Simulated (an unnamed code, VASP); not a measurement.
# One calculation of CsTl2H3, two programs

```
Cs Tl H
1.0
     6.61925    0.00000    0.00000
    -3.30963    5.73244    0.00000
     0.00000    0.00000    3.68347
Cs Tl H
1 2 3
Direct
  0.00000 0.00000 0.00000
  0.33333 0.66667 0.00000
  0.66667 0.33333 0.00000
  0.50000 0.00000 0.50000
  0.50000 0.50000 0.50000
  0.00000 0.50000 0.50000
```

Change from the starting cell: species swapped into the YbCo3B2 type (P6/mmm, No. 191).

Alike in both runs: functional PBE; k mesh 9 × 9 × 10; occupations gaussian, width 0.1 eV; no spin polarisation.

The unnamed code relaxed the structure, and its values are those at the end. VASP's run is a single point on that final structure, the one shown.

```csv
,VASP,unnamed code
version,VASP 6.6.1,unnamed code
potentials or method,"VASP PAW PBE potentials, release 64 (Cs_sv, Tl_d, H)","scalar-relativistic, plane waves, PAW"
plane-wave cutoff (eV),520,420
valence electrons in the cell,38,38
```

|  | VASP | unnamed code | unnamed code less VASP |
| --- | --- | --- | --- |
| gap on the k mesh at the Fermi level (eV) | none | none | - |
| pressure (GPa) | 0.0 | 0.0 | +0.03 |

A gap of «none» marks a metal or a gap that the smearing closes. With one functional, cell and mesh, what is left measures potentials, basis and numerics.

Neither program's run includes spin-orbit coupling.

Run times:

|  | unnamed code | VASP |
| --- | --- | --- |
| wall time | 163 s | not given |
| run on | 1 thread | 1 core |
| processor | Arm Neoverse N1 | Intel Xeon Platinum 8375C (Ice Lake) |
| launch command | `dft run input.yaml --threads 1 --pin off --max-ram 2048MiB --backend cpu --events-out ev --progress --plain --runs-dir out` | `mpirun -np 1 vasp_std > vasp.out` |

Each time is that of a single run on a host shared with other jobs, which can slow it. The unnamed code's time covers its whole relaxation, of 5 steps. The unnamed code was a development build.
